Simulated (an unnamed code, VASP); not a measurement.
HfN in VASP and in the unnamed code

```
CELL_PARAMETERS angstrom
0.00000 2.23411 2.23411
2.23411 0.00000 2.23411
2.23411 2.23411 0.00000
ATOMIC_POSITIONS crystal
Hf 0.00000 0.00000 0.00000
N 0.50000 0.50000 0.50000
```

Alike in both runs: functional LDA; k mesh 16 × 16 × 16; occupations gaussian, width 0.1 eV; no spin polarisation.

The unnamed code relaxed the structure, and its values are those at the end. VASP's run is a single point on that final structure, the one shown.

|  | VASP | unnamed code |
| --- | --- | --- |
| version | VASP 6.6.1 | unnamed code |
| potentials or method | VASP PAW LDA potentials, release 64 (Hf_pv, N), cutoff 600 eV | scalar-relativistic, plane waves, PAW |
| valence electrons in the cell | 15 | 31 |

```tsv
	VASP	unnamed code	unnamed code less VASP
gap on the k mesh at the Fermi level (eV)	none	none	-
pressure (GPa)	-1.3	0.0	+1.32
```

LDA's correlation is that of Perdew and Zunger in VASP and of Perdew and Wang (1992) in the unnamed code. A gap of «none» marks a metal or a gap that the smearing closes. VASP's potentials hold 15 valence electrons a cell and the unnamed code's 31, so a difference there can come from the potentials and not from the codes.

Spin-orbit coupling is off throughout.

Cost of the runs:

- unnamed code: 5.3 s of wall time on 4 threads of an AMD EPYC 7R13 (Zen 3), started by `dft run input.yaml --threads 4 --pin off --max-ram 46080MiB --backend cpu --events-out ev --progress --plain --runs-dir out`.

Each run was timed once on a host shared with other jobs, which can slow it. The unnamed code's time covers its whole relaxation, of 7 steps. The unnamed code was a development build. These times show the scale of the cost.
